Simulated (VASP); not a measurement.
Here is a VASP 6.6.1 calculation.

The input INCAR:

```
SYSTEM = KTaO3
ALGO = Normal
EDIFF = 1E-8
ENCUT = 520
GGA = CA
GGA_COMPAT = .FALSE.
ISIF = 2
ISMEAR = -1
LASPH = .TRUE.
LCHARG = .FALSE.
LEFG = .TRUE.
LREAL = .FALSE.
LWAVE = .FALSE.
NBANDS = 27
NELM = 120
PREC = Accurate
SIGMA = 0.01
```

Contents of KPOINTS:

```
k-points
0
G
  5 5 5
  0 0 0
```

Contents of POSCAR:

```
KTaO3
1.0
    3.9085340000      0.0000000000      0.0000000000
    0.0000000000      3.9085340000      0.0000000000
    0.0000000000      0.0000000000      3.9883000000
K Ta O
1 1 3
Direct
    0.5000000000      0.5000000000      0.5000000000
    0.0000000000      0.0000000000      0.0000000000
    0.5000000000      0.0000000000      0.0000000000
    0.0000000000      0.5000000000      0.0000000000
    0.0000000000      0.0000000000      0.5000000000
```

Potentials or basis: VASP PAW LDA potentials, release 64 (K_sv, Ta_pv, O).

Launch:

```sh
$ cat potpaw_LDA.64/K_sv/POTCAR potpaw_LDA.64/Ta_pv/POTCAR potpaw_LDA.64/O/POTCAR > POTCAR
$ mpirun -np 1 vasp_std > vasp.out
```

(1) What does it give for the pressure?

(2) What does it give for the band gap on the k mesh?

Answers

(1) 4.5 GPa.

(2) 2.20 eV (least direct gap 2.67 eV).

Caveat: the cell differs from its parent crystal (equal xx and yy strain of -2 %); the stress differs along the axes, from -1 to 7 GPa; without QUAD_EFG the Cq values of the log hold for a quadrupole moment of 1 mb, not for the nuclei; spin-orbit coupling is left out, which moves the levels of the heavy elements.

Cost: the VASP run behind this (5 atoms in its input) took 28 s of wall time on one MPI rank of Intel Xeon 8481C. The host was shared with other jobs.
